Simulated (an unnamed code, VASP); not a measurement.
Two plane-wave programs on BeTe3

```
Be Te
1.0
     8.44148    0.00000    0.00000
    -4.22074    7.31053    0.00000
     0.00000    0.00000    3.56986
Be Te
2 6
Direct
  0.33333 0.66667 0.75000
  0.66667 0.33333 0.25000
  0.20328 0.40655 0.25000
  0.59345 0.79672 0.25000
  0.20328 0.79672 0.25000
  0.79672 0.59345 0.75000
  0.40655 0.20328 0.75000
  0.79672 0.20328 0.75000
```

Change from the starting cell: species swapped into the HoEr3 type (P6_3/mmc, No. 194).

Alike in both runs: functional PBE; k mesh 6 × 6 × 10; occupations gaussian, width 0.1 eV; no spin polarisation.

The unnamed code relaxed the structure, and its values are those at the end. VASP's run is a single point on that final structure, the one shown.

```csv
,VASP,unnamed code
version,VASP 6.6.1,unnamed code
potentials or method,"VASP PAW PBE potentials, release 64 (Be, Te)","scalar-relativistic, plane waves, PAW"
plane-wave cutoff (eV),520,420
valence electrons in the cell,40,100
```

```csv
,VASP,unnamed code,unnamed code less VASP
gap on the k mesh at the Fermi level (eV),none,none,-
pressure (GPa),0.0,0.0,0.00
rms of the force components (eV/Å),0.004,0.001,-0.0030
```

A gap of «none» marks a metal or a gap that the smearing closes. VASP's potentials hold 40 valence electrons a cell and the unnamed code's 100, so a difference there can come from the potentials and not from the codes.

Neither program's run includes spin-orbit coupling.

Run times:

- unnamed code: 199 s of wall time on 1 thread of an Arm Neoverse V2, started by `dft run input.yaml --threads 1 --pin off --max-ram 2560MiB --backend cpu --events-out ev --progress --plain --runs-dir out`.

Each time is that of a single run on a shared host, so it is rough. The unnamed code's time covers its whole relaxation, of 6 steps. The unnamed code was a development build.
